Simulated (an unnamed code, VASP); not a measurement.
One calculation of Hg, two programs

```
Hg
1.0
     1.72900    0.99824    2.22800
    -1.72900    0.99824    2.22800
     0.00000   -1.99648    2.22800
Hg
1
Direct
  0.00000 0.00000 0.00000
```

Alike in both runs: task relaxation of cell and atoms; functional RPBE; k mesh 11 × 11 × 11; occupations fermi-dirac, width 0.1 eV; no spin polarisation.

|  | VASP | unnamed code |
| --- | --- | --- |
| version | VASP 6.6.1 | unnamed code |
| potentials or method | VASP PAW PBE potentials, release 64 (Hg), cutoff 600 eV | plane waves (420 eV) with PAW, scalar-relativistic |
| valence electrons in the cell | 12 | 20 |

VASP gave:

* relaxed volume (Å³/atom): 87.67
* relaxed cell length with the largest relative difference (Å): 4.684

Question: Which values does the unnamed code return?

Answer: Relaxed volume (Å³/atom): 101.43; relaxed cell length with the largest relative difference (Å): 5.064.

VASP's potentials were made for PBE, not for RPBE. One of these differences is far larger than is usual between the two programs; its cause wasn't traced. VASP's potentials hold 12 valence electrons a cell and the unnamed code's 20, so a difference there can come from the potentials and not from the codes.

Spin-orbit coupling is off throughout. Noted on VASP's run: the volume moved by over 15 %.
